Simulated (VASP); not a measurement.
Here is a VASP 6.6.1 calculation.

File INCAR:

```
SYSTEM = BN
ALGO = Normal
EDIFF = 1E-6
ENCUT = 600
GGA_COMPAT = .FALSE.
ISIF = 2
ISMEAR = 0
LASPH = .TRUE.
LCHARG = .TRUE.
LELF = .TRUE.
LREAL = .FALSE.
LVHAR = .TRUE.
LWAVE = .FALSE.
NBANDS = 16
NELM = 120
PREC = Accurate
SIGMA = 0.01
```

KPOINTS

```
k-points
0
G
  12 12 6
  0 0 0
```

POSCAR

```
BN
1.0
    2.5405666218      0.0000000000      0.0000000000
   -1.2702833109      2.2001952345      0.0000000000
    0.0000000000      0.0000000000      4.2026461117
B N
2 2
Direct
    0.3333333333      0.6666666667     -0.0567236752
    0.6666666667      0.3333333333      0.4432763248
    0.3333333333      0.6666666667      0.4307236752
    0.6666666667      0.3333333333      0.9307236752
```

Potentials or basis: VASP PAW LDA potentials, release 64 (B, N).

Launch:

```console
$ cat potpaw_LDA.64/B/POTCAR potpaw_LDA.64/N/POTCAR > POTCAR
$ mpirun -np 1 vasp_std > vasp.out
```

Question: Predict the pressure.

Answer: 19.8 GPa.

Question: Estimate the band gap on the k mesh.

Answer: 3.02 eV (least direct gap 4.75 eV).

Question: Predict the largest force.

Answer: 0.776 eV/Å.

Stress tensor (GPa, compression positive):
```
-2.15  0.00  0.00
 0.00 -2.15  0.00
 0.00  0.00 63.60
```

Caveat: the cell differs from its parent crystal (atoms moved along the polar distortion); the stress differs along the axes, from -2 to 64 GPa. A k mesh can miss the band edges.

Timing: the LDA single point behind this (4 atoms in its input) took 26 s of wall time on one MPI rank of Intel Xeon 8481C. The host was shared, so the time is rough.
